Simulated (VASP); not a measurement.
# BaTe: single point with LDA

BaTe:

```xyz
2
Lattice="0.0000 3.9142 3.9142 3.9142 0.0000 3.9142 3.9142 3.9142 0.0000" Properties=species:S:1:pos:R:3 pbc="T T T"
Ba    0.0000    0.0000    0.0000
Te    1.9571    1.9571    1.9571
```

```json
{
 "Program": "VASP 6.6.1",
 "Task": "single point",
 "Functional": "LDA",
 "Potentials or basis": "VASP PAW LDA potentials, release 64 (Ba_sv, Te)",
 "Cutoff": "520 eV",
 "k mesh": "4 × 4 × 4",
 "Occupations": "gaussian, width 0.01 eV",
 "Spin": "no spin polarisation"
}
```

```yaml
Pressure: -1.3 GPa
Band_gap_on_the_k_mesh: 2.31 eV (least direct gap 2.74 eV)
```

Levels at points of the mesh, in eV from the valence-band top:
| k point | band 4 | band 5 | band 6 | band 7 | band 8 | band 9 | band 10 | band 11 | band 12 | band 13 |
| --- | --- | --- | --- | --- | --- | --- | --- | --- | --- | --- |
| (0.00, 0.00, 0.00) | -12.03 | -8.80 | -0.44 | -0.44 | -0.44 | 2.31 | 4.02 | 4.02 | 5.97 | 5.97 |
| (0.50, 0.00, 0.00) | -12.04 | -8.53 | -0.74 | -0.26 | -0.26 | 3.84 | 4.21 | 4.21 | 4.31 | 5.11 |
| (0.50, 0.50, 0.00) | -12.06 | -8.43 | -1.01 | 0.00 | 0.00 | 2.74 | 3.76 | 4.86 | 4.88 | 4.88 |

It took 14 s on 1 thread of Intel(R) Xeon(R) Platinum 8488C (Sapphire Rapids), with other jobs on the host, peak memory 0.21 GiB.

Caveat: the structure was generated, so it needn't be the stable form of BaTe; spin-orbit coupling is left out, which moves the levels of the heavy elements. A k mesh can miss the band edges.
